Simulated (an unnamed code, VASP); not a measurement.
## Si3F in VASP and in the unnamed code

```
Si F
1.0
     0.00000    2.84965    2.84965
     2.84965    0.00000    2.84965
     2.84965    2.84965    0.00000
Si F
3 1
Direct
  0.50000 0.50000 0.50000
  0.75000 0.75000 0.75000
  0.25000 0.25000 0.25000
  0.00000 0.00000 0.00000
```

Change from the starting cell: species swapped into the LaH3 type (Fm-3m, No. 225).

Alike in both runs: task relaxation of cell and atoms; functional PBE; k mesh 6 × 6 × 6; occupations gaussian, width 0.1 eV; no spin polarisation.

|  | VASP | unnamed code |
| --- | --- | --- |
| version | VASP 6.6.1 | unnamed code |
| potentials or method | VASP PAW PBE potentials, release 64 (Si, F) | scalar-relativistic, plane waves, PAW |
| plane-wave cutoff (eV) | 600 | 420 |
| valence electrons in the cell | 19 | 19 |

|  | VASP | unnamed code | unnamed code less VASP |
| --- | --- | --- | --- |
| gap on the k mesh at the Fermi level, each at its own relaxed structure (eV) | none | none | - |
| relaxed volume (Å³/atom) | 13.45 | 13.48 | +0.031 |
| relaxed length of the cell vector where the two differ most in proportion (Å) | 4.237 | 4.240 | +0.0033 |

A gap of «none» marks a metal or a gap that the smearing closes.

Noted on VASP's run: the volume moved by over 15 %.

Run times:

|  | VASP | unnamed code |
| --- | --- | --- |
| wall time | not given | 6.4 s |
| run on | 1 core | 1 thread |
| processor | Intel Xeon 6975P-C (Granite Rapids) | Arm Neoverse V1 |
| launch command | `mpirun -np 1 vasp_std > vasp.out` | `dft run input.yaml --threads 1 --pin off --max-ram 2560MiB --backend cpu --events-out ev --progress --plain --runs-dir out` |

Each time is that of a single run on a shared host, so it is rough. The unnamed code's time covers its whole relaxation, of 7 steps. The unnamed code was a development build. These times show the scale of the cost.
